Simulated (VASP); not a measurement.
# CaB15N15 (a cell with a defect) in VASP: further runs, part 2 of 2

VASP 6.6.1.

### 3 Single point, r2SCAN

File POSCAR:

```
CaB15N15
1.0
   -3.6241103844      3.6241103844     -3.6241103844
    3.6241103844      3.6241103844      3.6241103844
    3.6241103844     -3.6241103844     -3.6241103844
B Ca N
15 1 15
Direct
   -0.0003059210      0.0002011341     -0.0690284156
    0.0139156758      0.2615638159      0.7578387796
    0.0139195365      0.5065105305      0.5128808779
   -0.0003159237      0.6796476323      0.2515170984
    0.2610444624      0.0144335691      0.7578317217
    0.2610457677      0.5065087569      0.2657513414
    0.2437735079      0.7501162152      0.0014332161
    0.5059872133      0.0144365364      0.5128830738
    0.5059884274      0.2615599096      0.2657461481
    0.5001374953      0.5006501119      0.0070786921
    0.5001356215      0.7557706943      0.7519734472
    0.6791419041      0.0002166898      0.2515456350
    0.7496042394      0.2442965937      0.0014403027
    0.7552391304      0.5006430508      0.7519689775
    0.7495987768      0.7501151315      0.4956120900
    0.1251545866      0.1256804108      0.3770067626
    0.0014253520      0.2498984331      0.0091205170
    0.0093449545      0.5071947703      0.7585129126
    0.0014273796      0.7578111882      0.5012149328
    0.2493855249      0.0019426995      0.0091269018
    0.2564916868      0.2570130266      0.7822293263
    0.2564929661      0.5309001935      0.5083278270
    0.2493798573      0.7578070770      0.2532589180
    0.5066783431      0.0098708915      0.7585168979
    0.5303666600      0.2570075800      0.5083272605
    0.5066753697      0.5071942377      0.2611845621
    0.5040892576      0.7552635171      0.0065825096
    0.7572894251      0.0019437632      0.5012269184
    0.7572781010      0.2499070860      0.2532641447
    0.7547288401      0.5045770167      0.0065607767
    0.7547374227      0.7552497636      0.7559154597
```

File INCAR.step1:

```
SYSTEM = CaB15N15
PREC = Accurate
ENCUT = 580
ISMEAR = -1
SIGMA = 0.01
LREAL = Auto
LASPH = .True.
NELM = 120
NELECT = 128.0
NBANDS = 86
GGA = PE
ALGO = Normal
EDIFF = 1E-5
LWAVE = .True.
LCHARG = .False.
GGA_COMPAT = .False.
```

File INCAR.step2:

```
SYSTEM = CaB15N15
PREC = Accurate
ENCUT = 580
EDIFF = 1E-6
ISMEAR = -1
SIGMA = 0.01
LREAL = Auto
LASPH = .True.
NELM = 120
ALGO = Normal
ISIF = 2
LWAVE = .False.
LCHARG = .False.
METAGGA = R2SCAN
LMIXTAU = .True.
NELECT = 128.0
NBANDS = 86
ISTART = 1
GGA_COMPAT = .False.
```

File KPOINTS:

```
Automatic mesh
0
Gamma
  1 1 1
  0.25 0.25 0.25
```

Potentials or basis: VASP PAW PBE potentials, release 64 (B, Ca_sv, N).

On the command line:

```sh
> cat potpaw_PBE.64/B/POTCAR potpaw_PBE.64/Ca_sv/POTCAR potpaw_PBE.64/N/POTCAR > POTCAR
> cp INCAR.step1 INCAR
> mpirun -np 1 vasp_std > vasp.out
> cp INCAR.step2 INCAR
> mpirun -np 1 vasp_std > vasp.out
```

OUTCAR:

```text
SYSTEM = CaB15N15
   PREC = Accurate
   ENCUT = 580
   EDIFF = 1E-6
   ISMEAR = -1
   LREAL = Auto
   LASPH = .True.
   NELM = 120
   ISIF = 2
   METAGGA = R2SCAN
   NELECT = 128.0
   ISTART = 1

 ion  position               nearest neighbor table
   1  1.000  0.000  0.931-  31 1.45  20 1.47  17 1.47  16 2.39
   2  0.014  0.262  0.758-  21 1.49  18 1.55  28 1.62  17 1.63  16 2.66
   3  0.014  0.507  0.513-  22 1.49  18 1.55  29 1.62  19 1.63  16 2.66
   4  1.000  0.680  0.252-  30 1.45  23 1.47  19 1.47  16 2.39
   5  0.261  0.014  0.758-  21 1.49  24 1.55  19 1.62  20 1.63  16 2.66
   6  0.261  0.507  0.266-  22 1.49  26 1.55  17 1.62  23 1.63  16 2.66
[... 337 lines left out ...]
  Total       -2.8208090     -2.8167113     -2.8205328     -3.4602008      3.4627180      3.4617967
  in kB      -23.7366821    -23.7022011    -23.7343581    -29.1170678     29.1382502     29.1304972
  external PRESSURE =     -23.7244138 kB  Pullay stress =       0.0000000 kB

 VOLUME and BASIS-vectors are now :
 -----------------------------------------------------------------------------
  energy-cutoff  :      580.00
  volume of cell :      190.40
      direct lattice vectors                 reciprocal lattice vectors
    -3.624110384  3.624110384 -3.624110384     0.000000000  0.137964893 -0.137964893
     3.624110384  3.624110384  3.624110384     0.137964893  0.137964893  0.000000000
     3.624110384 -3.624110384 -3.624110384     0.137964893  0.000000000 -0.137964893

 POSITION                                       TOTAL-FORCE (eV/Angst)
 -----------------------------------------------------------------------------------
     -0.24833      0.24979     -6.99622        -0.008269     -0.054681      0.007462
      3.64400     -1.74812     -1.84899         0.048793      0.079890     -0.017578
      3.64394      0.02736     -0.07353         0.047343      0.019989     -0.078273
     -0.24832      5.17456     -2.07137        -0.010887     -0.004822      0.056546
      1.85272     -1.74810     -3.64021         0.016932      0.078978     -0.048569
      1.85270      1.81859     -0.07353         0.028664      0.046697     -0.078119
[... 23 lines left out ...]
     -0.88280      4.54009     -0.93035         0.048327      0.046360     -0.161620
      2.74138      2.73284     -2.73766         0.046793      0.160922     -0.045733
 -----------------------------------------------------------------------------------
    total drift:                               -0.007079     -0.002582      0.001552

  FREE ENERGIE OF THE ION-ELECTRON SYSTEM (eV)
  ---------------------------------------------------
  free  energy   TOTEN  =      -304.5530449683 eV

  energy  without entropy=     -304.5530449683  energy(sigma->0) =     -304.55304497
```

OUTCAR.step1:

```text
SYSTEM = CaB15N15
   PREC = Accurate
   ENCUT = 580
   ISMEAR = -1
   LREAL = Auto
   LASPH = .True.
   NELM = 120
[... 368 lines left out ...]
      1.85270      1.81859     -0.07353        -0.009984      0.009283      0.021984
[... 23 lines left out ...]
     -0.88280      4.54009     -0.93035        -0.005250     -0.006890      0.020158
      2.74138      2.73284     -2.73766        -0.006596     -0.020732      0.007640
 -----------------------------------------------------------------------------------
    total drift:                               -0.007050     -0.002496      0.001517

  FREE ENERGIE OF THE ION-ELECTRON SYSTEM (eV)
  ---------------------------------------------------
  free  energy   TOTEN  =      -273.3287334485 eV

  energy  without entropy=     -273.3287334485  energy(sigma->0) =     -273.32873345
```

Wall time 7.6 min (1 thread of Intel Xeon 8481C, shared host); peak memory 0.39 GiB.

What came out:

| Item | Value |
| --- | --- |
| Free energy | -304.5530 eV |
| Largest force | 0.175 eV/Å |

Forces in eV/Å, atoms in the order of the input:
```
B   -0.008 -0.055  0.007
B    0.049  0.080 -0.018
B    0.047  0.020 -0.078
B   -0.011 -0.005  0.057
B    0.017  0.079 -0.049
B    0.029  0.047 -0.078
B   -0.034 -0.066  0.064
B    0.078  0.022 -0.047
B    0.080  0.046 -0.029
B   -0.045 -0.055  0.048
B   -0.053 -0.050  0.054
B   -0.058 -0.008  0.012
B   -0.066 -0.066  0.035
B   -0.054 -0.050  0.053
B   -0.065 -0.035  0.066
Ca  -0.093 -0.091  0.093
N   -0.099 -0.032 -0.019
N    0.001  0.025 -0.025
N   -0.100  0.017  0.031
N    0.018 -0.031  0.101
N    0.079 -0.050 -0.079
N    0.081  0.081  0.050
N    0.018 -0.101  0.031
N    0.025  0.025 -0.001
N   -0.051  0.082 -0.081
N    0.025  0.002 -0.025
N    0.161  0.045 -0.046
N   -0.030  0.018  0.101
N   -0.032 -0.100 -0.020
N    0.048  0.046 -0.162
N    0.047  0.161 -0.046
```

Caveat: the k points lie up to 1.23 Å⁻¹ apart, too coarse for converged energies, forces and pressures; the cell carries a net charge on a neutralising background, which shifts energy and pressure; the cell is charged against a uniform background, so pressure and absolute levels hang on convention; the PAW data sets were made with another functional, which shifts forces and pressure a little.

### 4 Single point, LDA

File INCAR:

```
SYSTEM = CaB15N15
PREC = Accurate
ENCUT = 520
EDIFF = 1E-6
ISMEAR = -1
SIGMA = 0.01
LREAL = Auto
LASPH = .True.
NELM = 120
ALGO = Normal
ISIF = 2
LWAVE = .False.
LCHARG = .False.
NBANDS = 86
NELECT = 128.0
GGA_COMPAT = .False.
```

KPOINTS is that of step 3.

POSCAR is that of step 3.

Potentials or basis: VASP PAW LDA potentials, release 64 (B, Ca_sv, N).

On the command line:

```sh
> cat potpaw_LDA.64/B/POTCAR potpaw_LDA.64/Ca_sv/POTCAR potpaw_LDA.64/N/POTCAR > POTCAR
> mpirun -np 1 vasp_std > vasp.out
```

It took 48 s on 1 thread of Intel Xeon 8481C, shared host; peak memory 0.26 GiB.

It converged, with:

| Property | Result |
| --- | --- |
| Free energy | -303.5855 eV |
| Largest force | 0.124 eV/Å |

Forces on the atoms (eV/Å):
```
B    0.042 -0.029 -0.040
B   -0.016  0.014  0.031
B   -0.015 -0.030 -0.013
B    0.041  0.041  0.027
B   -0.031  0.014  0.016
B   -0.030 -0.015 -0.014
B    0.002 -0.001  0.000
B    0.014 -0.030  0.016
B    0.015 -0.016  0.030
B   -0.008  0.038  0.010
B   -0.011 -0.009 -0.038
B   -0.029  0.040 -0.039
B   -0.002 -0.002 -0.001
B    0.037 -0.008  0.011
B   -0.001  0.001  0.001
Ca   0.057  0.058 -0.057
N   -0.040  0.005 -0.002
N    0.007  0.004 -0.004
N   -0.041  0.001 -0.006
N    0.001  0.006  0.041
N    0.048 -0.101 -0.048
N    0.049  0.049  0.102
N    0.001 -0.041 -0.005
N    0.003  0.003 -0.007
N   -0.103  0.050 -0.049
N    0.004  0.008 -0.004
N    0.057 -0.033  0.033
N    0.006  0.001  0.041
N    0.005 -0.041 -0.003
N   -0.031 -0.031 -0.058
N   -0.032  0.057  0.033
```

Levels at points of the mesh, in eV from the Fermi level:
| k point | band 60 | band 61 | band 62 | band 63 | band 64 | band 65 | band 66 | band 67 | band 68 | band 69 |
| --- | --- | --- | --- | --- | --- | --- | --- | --- | --- | --- |
| (0.25, 0.25, 0.25) | -1.98 | -1.98 | -1.29 | -0.30 | -0.30 | 2.02 | 3.23 | 3.23 | 5.17 | 5.17 |

Caveat: the k points lie up to 1.23 Å⁻¹ apart, too coarse for converged energies, forces and pressures; the cell carries a net charge on a neutralising background, which shifts energy and pressure; the cell is charged against a uniform background, so pressure and absolute levels hang on convention.

### 5 Single point, PBE

File INCAR:

```
SYSTEM = CaB15N15
ALGO = Normal
EDIFF = 1E-6
ENCUT = 520
GGA = PE
GGA_COMPAT = .False.
ISIF = 2
ISMEAR = -1
LASPH = .True.
LCHARG = .False.
LREAL = Auto
LWAVE = .False.
NBANDS = 86
NELECT = 128.0
NELM = 120
PREC = Accurate
SIGMA = 0.01
```

File KPOINTS:

```
k-points
0
Gamma
  1 1 1
  0 0 0
```

POSCAR is that of step 4.

Potentials or basis: VASP PAW PBE potentials, release 64 (B, Ca_sv, N).

On the command line:

```sh
> cat potpaw_PBE.64/B/POTCAR potpaw_PBE.64/Ca_sv/POTCAR potpaw_PBE.64/N/POTCAR > POTCAR
> mpirun -np 1 vasp_gam > vasp.out
```

It took 54 s on 1 thread of Intel Xeon 8481C, shared host; peak memory 0.32 GiB.

The run converged. Its results:

```
Free energy   : -271.4094 eV
Largest force : 0.653 eV/Å
```

Forces in eV/Å, atoms in the order of the input:
```
B   -0.151  0.060  0.154
B    0.175 -0.149 -0.022
B    0.176  0.023  0.149
B   -0.153 -0.153 -0.062
B    0.022 -0.148 -0.175
B    0.023  0.176  0.149
B    0.402 -0.046  0.045
B   -0.149  0.023 -0.175
B   -0.147  0.175 -0.023
B    0.091  0.125 -0.089
B    0.088  0.090 -0.125
B    0.060 -0.154  0.155
B   -0.046 -0.047 -0.402
B    0.125  0.091 -0.089
B   -0.046  0.401  0.045
Ca  -0.084 -0.083  0.084
N   -0.035  0.001  0.125
N   -0.139  0.075 -0.075
N   -0.035 -0.127 -0.002
N   -0.127  0.002  0.035
N    0.107 -0.143 -0.107
N    0.108  0.108  0.143
N   -0.126 -0.036 -0.002
N    0.074  0.074  0.138
N   -0.145  0.109 -0.108
N    0.074 -0.138 -0.075
N   -0.578  0.215 -0.215
N    0.002 -0.126  0.035
N    0.001 -0.035  0.125
N    0.217  0.216  0.577
N    0.215 -0.578 -0.215
```

Levels at points of the mesh, in eV from the Fermi level:
| k point | band 62 | band 63 | band 64 | band 65 | band 66 | band 67 |
| --- | --- | --- | --- | --- | --- | --- |
| (0.00, 0.00, 0.00) | -1.37 | -0.27 | -0.27 | 0.84 | 3.51 | 3.51 |

Caveat: the k points lie up to 1.23 Å⁻¹ apart, too coarse for converged energies, forces and pressures; the cell carries a net charge on a neutralising background, which shifts energy and pressure; the cell is charged against a uniform background, so pressure and absolute levels hang on convention.
